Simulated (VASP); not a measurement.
# GaN (Fmm2) in VASP: relaxation of cell and atoms with PBE

Aim: the relaxation of cell and atoms of GaN with PBE.

Everything below comes from runs of VASP 6.6.1. Logs are shortened: lines on timing, memory, paths and dates and some standing lists are left out, and cuts for length are marked.

## 1. The cell of the first run

Symmetry: Fmm2, No. 42, orthorhombic system. Conventional cell: a = 3.232 Å, b = 7.281 Å, c = 5.546 Å, α = 90.00°, β = 90.00°, γ = 90.00°. Within 2.5 Å of Ga (site symmetry mm2) lie 3 N at 1.86 Å. N (site symmetry mm2) has 3 Ga at 1.86 Å within 2.5 Å.

## 2. Relaxation of cell and atoms, PBE

INCAR reads:

```
PREC = Accurate
ENCUT = 600
EDIFF = 1E-6
ISMEAR = 0
SIGMA = 0.02
LREAL = False
LASPH = True
NELM = 80
ALGO = Normal
ISIF = 3
LWAVE = False
LCHARG = False
GGA = PE
IBRION = 2
NSW = 80
EDIFFG = -0.01
```

KPOINTS reads:

```
regular mesh
0
Gamma
  10 10 10
```

POSCAR reads:

```
GaN
1.0
    0.0000000000      3.6407198293      2.7728019630
    1.6161276894      0.0000000000      2.7728019630
    1.6161276894      3.6407198293      0.0000000000
Ga N
1 1
Direct
    0.0009005314      0.0009005314      0.9990994686
    0.6657994586      0.6657994586      0.3342005414
```

Potentials or basis: VASP PAW PBE potentials, release 64 (Ga_d, N).

Run with:

```
$ cat potpaw_PBE.64/Ga_d/POTCAR potpaw_PBE.64/N/POTCAR > POTCAR
$ mpirun -np 1 vasp_std > vasp.out
```

OUTCAR:

```text
PREC = Accurate
   ENCUT = 600
   EDIFF = 1E-6
   ISMEAR = 0
   LREAL = False
   LASPH = True
   NELM = 80
   ISIF = 3
   GGA = PE
   IBRION = 2
   NSW = 80
   EDIFFG = -0.01

 ion  position               nearest neighbor table
   1  0.001  0.001  0.999-   2 1.86   2 1.86   2 1.86
   2  0.666  0.666  0.334-   1 1.86   1 1.86   1 1.86

  LATTYP: Found a face centered orthorhombic cell.
 ALAT       =     3.2322553788
 B/A-ratio  =     1.7157072310
 C/A-ratio  =     2.2527426844

  Lattice vectors:

 A1 = (   0.0000000000,   3.6407198293,   2.7728019630)
 A2 = (  -1.6161276894,   3.6407198293,   0.0000000000)
 A3 = (  -1.6161276894,   0.0000000000,   2.7728019630)

Analysis of symmetry for initial positions (statically):
=====================================================================
 Subroutine PRICEL returns:
 Original cell was already a primitive cell.

 Routine SETGRP: Setting up the symmetry group for a
 face centered orthorhombic supercell.

 Subroutine GETGRP returns: Found  4 space group operations
 (whereof  4 operations were pure point group operations)
 out of a pool of  8 trial point group operations.

The static configuration has the point symmetry C_2v.

Analysis of symmetry for dynamics (positions and initial velocities):
=====================================================================
 Subroutine PRICEL returns:
 Original cell was already a primitive cell.

 Routine SETGRP: Setting up the symmetry group for a
 face centered orthorhombic supercell.

 Subroutine GETGRP returns: Found  4 space group operations
 (whereof  4 operations were pure point group operations)
 out of a pool of  8 trial point group operations.

The dynamic configuration has the point symmetry C_2v.

 Subroutine INISYM returns: Found  4 space group operations
 (whereof  4 operations are pure point group operations),
 and found     1 'primitive' translations

----------------------------------------------------------------------------------------

                                     Primitive cell

  volume of cell :      32.6296

  direct lattice vectors                    reciprocal lattice vectors
     0.000000000  3.640719829  2.772801963    -0.309381495  0.137335479  0.180323011
     1.616127689  0.000000000  2.772801963     0.309381495 -0.137335479  0.180323011
     1.616127689  3.640719829  0.000000000     0.309381495  0.137335479 -0.180323011

  length of vectors
     4.576381934  3.209407957  3.983303853     0.383528788  0.383528788  0.383528788

  position of ions in fractional coordinates (direct lattice)
     0.000900531  0.000900531  0.999099469
     0.665799459  0.665799459  0.334200541

  ion indices of the primitive-cell ions
   primitive index   ion index
                 1           1
                 2           2

----------------------------------------------------------------------------------------

 KPOINTS: regular mesh

Automatic generation of k-mesh.
 Grid dimensions read from file:
 generate k-points for:   10   10   10

 Generating k-lattice:

  Cartesian coordinates                     Fractional coordinates (reciprocal lattice)
    -0.030938149  0.013733548  0.018032301     0.100000000  0.000000000  0.000000000
     0.030938149 -0.013733548  0.018032301    -0.000000000  0.100000000 -0.000000000
     0.030938149  0.013733548 -0.018032301     0.000000000  0.000000000  0.100000000

  Length of vectors
     0.038352879  0.038352879  0.038352879

  Shift w.r.t. Gamma in fractional coordinates (k-lattice)
     0.000000000  0.000000000  0.000000000

 Subroutine IBZKPT returns following result:
 ===========================================

 Found    171 irreducible k-points:

 Following reciprocal coordinates:
            Coordinates               Weight
  0.000000  0.000000  0.000000      1.000000
  0.100000  0.000000  0.000000      8.000000
  0.200000  0.000000  0.000000      8.000000
  0.300000  0.000000  0.000000      8.000000
  0.400000  0.000000  0.000000      8.000000
  0.500000  0.000000  0.000000      4.000000
[... 16 lines left out ...]
  0.300000  0.300000  0.000000      2.000000
  0.400000  0.300000 -0.000000      8.000000
 [... further k-points ...]
   k-points           NKPTS =    171   k-points in BZ     NKDIM =    171   number of bands    NBANDS=     13
   number of dos      NEDOS =    301   number of ions     NIONS =      2
   total plane-waves  NPLWV =  35840
   dimension x,y,z NGX =    40 NGY =   28 NGZ =   32
   dimension x,y,z NGXF=    80 NGYF=   56 NGZF=   64
   ions per type =               1   1
   NGX,Y,Z   is equivalent  to a cutoff of  14.53, 14.50, 13.36 a.u.
   NGXF,Y,Z  is equivalent  to a cutoff of  29.06, 29.01, 26.71 a.u.
 SYSTEM =  unknown system
   PREC   = accura    normal or accurate (medium, high low for compatibility)
   ISTART =      0    job   : 0-new  1-cont  2-samecut
   ICHARG =      2    charge: 1-file 2-atom 10-const
   ISPIN  =      1    spin polarized calculation?
   LNONCOLLINEAR =      F non collinear calculations
   LSORBIT =      F    spin-orbit coupling
   LASPH  =      T    aspherical Exc in radial PAW
   ENCUT  =  600.0 eV  44.10 Ry    6.64 a.u.   9.14  6.41  7.96*2*pi/ulx,y,z
   NELM   =     80;   NELMIN=  2; NELMDL= -5     # of ELM steps
   EDIFF  = 0.1E-05   stopping-criterion for ELM
   LREAL  =      F    real-space projection
   EDIFFG = -.1E-01   stopping-criterion for IOM
   NSW    =     80    number of steps for IOM
   IBRION =      2    ionic relax: 0-MD 1-quasi-New 2-CG
   NFREE  =      1    steps in history (QN), initial steepest desc. (CG)
   ISIF   =      3    stress and relaxation
   ISYM   =      2    0-nonsym 1-usesym 2-fastsym
   POTIM  = 0.5000    time-step for ionic-motion
   TEBEG  =    0.0;   TEEND  =   0.0 temperature during run
   PSTRESS=    0.0 pullay stress
   NELECT =      18.0000    total number of electrons
   NUPDOWN=      -1.0000    fix difference up-down
   EMIN   =  10.00;   EMAX   =-10.00  energy-range for DOS
   EFERMI =   0.00;   METHOD = LEGACY
   ISMEAR =     0;   SIGMA  =   0.02  broadening in eV -4-tet -1-fermi 0-gaus
   EFERMI_NEDOS =   21; number of points for ismear=-14 and -15
   IALGO  =     38    algorithm
   IMIX   =      4    mixing-type and parameters
     AMIX     =   0.40;   BMIX     =  1.00
     AMIX_MAG =   1.60;   BMIX_MAG =  1.00
  volume/ion in A,a.u.               =      16.31       110.10
  Fermi-wavevector in a.u.,A,eV,Ry     =   1.342647  2.537234 24.527224  1.802700
  Thomas-Fermi vector in A             =   2.470784
   LORBIT       =      0    0 simple, 1 ext, 2 COOP (PROOUT), +10 PAW based schemes
   GGA     = PE    functional components
   LHFCALC =     F    Hartree Fock is set to
   AEXX    =    0.0000 exact exchange contribution
   IVDW    =     0    specifies the selected vdW correction
   LEPSILON=     F    determine dielectric tensor
   LRPA    =     F    only Hartree local field effects (RPA)
 conjugate gradient relaxation of ions
 non-spin polarized calculation
 Gauss-broadening in eV      SIGMA  =   0.02
  energy-cutoff  :      600.00
  volume of cell :       32.63
 maximum number of plane-waves:      1114
 NGX is ok and might be reduce to    40
   NGX = 19   NGY = 13   NGZ = 15

--------------------------------------- Ionic step        1  -------------------------------------------

 number of electron      18.0000005 magnetization

 Free energy of the ion-electron system (eV)
  ---------------------------------------------------
  ext. energy  EPLUGINS =         0.00000000
  ---------------------------------------------------
  free energy    TOTEN  =       -11.48143110 eV

  energy without entropy =      -11.48143110  energy(sigma->0) =      -11.48143110

------------------------ aborting loop because EDIFF is reached ----------------------------------------

  FORCE on cell =-STRESS in cart. coord.  units (eV):
  Direction    XX          YY          ZZ          XY          YZ          ZX
  --------------------------------------------------------------------------------------
  -------------------------------------------------------------------------------------
  Total       -0.0922370     -0.0650054     -0.0909405      0.0000000      0.0000000      0.0000000
  in kB       -4.5290178     -3.1918917     -4.4653568      0.0000000      0.0000000      0.0000000
  external PRESSURE =      -4.0620888 kB  Pullay stress =       0.0000000 kB
[... 89 lines left out ...]
  FREE ENERGIE OF THE ION-ELECTRON SYSTEM (eV)
  ---------------------------------------------------
  free  energy   TOTEN  =       -11.4815602212 eV

  energy  without entropy=      -11.4815602212  energy(sigma->0) =      -11.48156022

[... ionic steps 4 to 18 ...]

--------------------------------------- Ionic step       19  -------------------------------------------

 number of electron      18.0000002 magnetization

------------------------ aborting loop because EDIFF is reached ----------------------------------------
[... 67 lines left out ...]
--------------------------------------- Ionic step       21  -------------------------------------------

 number of electron      18.0000001 magnetization

 Free energy of the ion-electron system (eV)
  ---------------------------------------------------
  ext. energy  EPLUGINS =         0.00000000
  ---------------------------------------------------
  free energy    TOTEN  =       -11.48348010 eV

  energy without entropy =      -11.48348010  energy(sigma->0) =      -11.48348010

 E-fermi :   2.6457     XC(G=0):  -9.8415

 val. band max:        2.5610079884   @ k =   0.5000   0.5000   0.0000
 cond. band min:       3.6552292893   @ k =   0.0000   0.0000   0.0000
 fundamental gap:      1.0942213009
 Fermi energy:         2.6457231154

 k-point     1 :       0.0000    0.0000    0.0000
  band No.  band energies     occupation
      1     -13.0776      2.00000
      2     -11.1237      2.00000
      3     -11.1197      2.00000
      4     -10.8918      2.00000
      5     -10.8846      2.00000
      6     -10.3606      2.00000
      7       1.0997      2.00000
      8       1.8917      2.00000
      9       1.9820      2.00000
     10       3.6552      0.00000
     11      11.7929      0.00000
     12      12.2981      0.00000
     13      13.0216      0.00000
[... 354 lines left out ...]
  band No.  band energies     occupation
      1     -12.4951      2.00000
      2     -11.1025      2.00000
      3     -10.9703      2.00000
      4     -10.9116      2.00000
      5     -10.8730      2.00000
      6      -9.4699      2.00000
      7      -2.9274      2.00000
      8       0.0459      2.00000
      9       2.1925      2.00000
     10       7.0072      0.00000
     11       9.7699      0.00000
     12      10.6266      0.00000
     13      14.3184      0.00000

 [... further k-points ...]

------------------------ aborting loop because EDIFF is reached ----------------------------------------

  FORCE on cell =-STRESS in cart. coord.  units (eV):
  Direction    XX          YY          ZZ          XY          YZ          ZX
  --------------------------------------------------------------------------------------
  -------------------------------------------------------------------------------------
  Total       -0.0088817     -0.0093457      0.0150148      0.0000000      0.0000000      0.0000000
  in kB       -0.4591742     -0.4831604      0.7762461      0.0000000      0.0000000      0.0000000
  external PRESSURE =      -0.0553628 kB  Pullay stress =       0.0000000 kB
[... 17 lines left out ...]
  FREE ENERGIE OF THE ION-ELECTRON SYSTEM (eV)
  ---------------------------------------------------
  free  energy   TOTEN  =       -11.4834801022 eV

  energy  without entropy=      -11.4834801022  energy(sigma->0) =      -11.48348010

 reached required accuracy - stopping structural energy minimisation
```

It took 24 min on 1 thread of Intel Xeon 8259CL, shared host; peak memory 0.27 GiB.

Results:

| Quantity | Value |
| --- | --- |
| Free energy | -11.4835 eV |
| Relaxed volume | 15.50 Å³/atom |
| Relaxed cell | a = 4.428 Å, b = 3.204 Å, c = 3.820 Å, α = 77.61°, β = 44.97°, γ = 57.42° |
| Space group after relaxing (to 0.1 Å) | Fmm2 (No. 42) |
| Energy gained by relaxing | 1.0 meV/atom |
| Ionic steps | 21 |
| Pressure after relaxing | 0.0 GPa |
| Largest force after relaxing | 0.006 eV/Å |
| Band gap on the k mesh | 1.09 eV (least direct gap 1.67 eV) |

Forces on the atoms (eV/Å):
```
Ga   0.000  0.000 -0.006
N    0.000  0.000  0.006
```

Stress tensor (GPa, compression positive):
```
-0.05  0.00  0.00
 0.00 -0.05  0.00
 0.00  0.00  0.08
```

The path:
```tsv
step	energy change (eV)	largest force (eV/Å)	pressure (GPa)	volume (Å³)
1	0.0000	0.0119	-0.41	32.63
2	0.0000	0.0116	0.46	32.43
3	-0.0001	0.0002	-0.05	32.53
4	-0.0002	0.0025	0.06	32.47
5	-0.0005	0.0078	0.16	32.32
6	-0.0009	0.0189	0.15	32.03
7	-0.0013	0.0426	0.38	31.46
8	-0.0014	0.0381	0.40	31.44
9	-0.0015	0.0249	0.37	31.39
10	-0.0018	0.0010	0.26	31.29
11	-0.0019	0.0511	-0.16	31.08
12	-0.0019	0.0433	-0.13	31.11
13	-0.0019	0.0480	-0.11	31.10
14	-0.0019	0.0452	-0.10	31.11
15	-0.0020	0.0391	-0.09	31.08
16	-0.0020	0.0195	-0.05	30.98
17	-0.0020	0.0220	-0.21	30.99
18	-0.0020	0.0196	-0.08	30.99
19	-0.0020	0.0150	-0.08	30.99
20	-0.0020	0.0061	0.00	30.99
21	-0.0020	0.0058	-0.01	30.99
```

Final structure:
```xyz
2
Lattice="0.0000 3.4597 2.7638 1.6205 0.0000 2.7638 1.6205 3.4597 0.0000" Properties=species:S:1:pos:R:3 pbc="T T T"
Ga    1.6205    3.4597    0.0085
N     1.6205    3.4597    3.6768
```

A k mesh can miss the band edges.
